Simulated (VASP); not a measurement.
A run of VASP 6.6.1 is set up as follows.

File INCAR:

```
SYSTEM = InP
ALGO = Normal ; EDIFF = 1E-6
ENCUT = 500 ; GGA = PE
GGA_COMPAT = .FALSE. ; ISIF = 2
ISMEAR = 0 ; LASPH = .TRUE.
LCHARG = .FALSE. ; LREAL = Auto
LWAVE = .FALSE. ; NBANDS = 166
NELM = 120 ; PREC = Accurate
SIGMA = 0.01
```

File KPOINTS:

```
k-points
0
G
  1 1 1
  0 0 0
```

POSCAR

```
InP
1.0
   -5.9082634705      5.9082634705     -5.9082634705
    5.9082634705      5.9082634705      5.9082634705
    5.9082634705     -5.9082634705     -5.9082634705
In P
16 16
Direct
    0.0000000000      0.0000000000      0.0000000000
    0.0000000000      0.2500000000      0.7500000000
    0.0000000000      0.5000000000      0.5000000000
    0.0000000000      0.7500000000      0.2500000000
    0.2500000000      0.0000000000      0.7500000000
    0.2500000000      0.2500000000      0.5000000000
    0.2500000000      0.5000000000      0.2500000000
    0.2500000000      0.7500000000      0.0000000000
    0.5000000000      0.0000000000      0.5000000000
    0.5000000000      0.2500000000      0.2500000000
    0.5000000000      0.5000000000      0.0000000000
    0.5000000000      0.7500000000      0.7500000000
    0.7500000000      0.0000000000      0.2500000000
    0.7500000000      0.2500000000      0.0000000000
    0.7500000000      0.5000000000      0.7500000000
    0.7500000000      0.7500000000      0.5000000000
    0.0000000000      0.0000000000      0.7500000000
    0.0000000000      0.2500000000      0.5000000000
    0.0000000000      0.5000000000      0.2500000000
    0.0000000000      0.7500000000      0.0000000000
    0.2500000000      0.0000000000      0.5000000000
    0.2500000000      0.2500000000      0.2500000000
    0.2500000000      0.5000000000      0.0000000000
    0.2500000000      0.7500000000      0.7500000000
    0.5000000000      0.0000000000      0.2500000000
    0.5000000000      0.2500000000      0.0000000000
    0.5000000000      0.5000000000      0.7500000000
    0.5000000000      0.7500000000      0.5000000000
    0.7500000000      0.0000000000      0.0000000000
    0.7500000000      0.2500000000      0.7500000000
    0.7500000000      0.5000000000      0.5000000000
    0.7500000000      0.7500000000      0.2500000000
```

Potentials or basis: VASP PAW PBE potentials, release 64 (In_d, P).

The run is started by

```bash
$ cat potpaw_PBE.64/In_d/POTCAR potpaw_PBE.64/P/POTCAR > POTCAR
$ mpirun -np 1 vasp_gam > vasp.out
```

Problem. Predict the pressure.

Solution. 1.7 GPa.

Caveat: the k points lie up to 0.75 Å⁻¹ apart.

Time and hardware: the PBE single point behind this (32 atoms in its input) needed 6 min on one MPI rank of Intel Xeon (Emerald Rapids). The host was shared with other jobs.
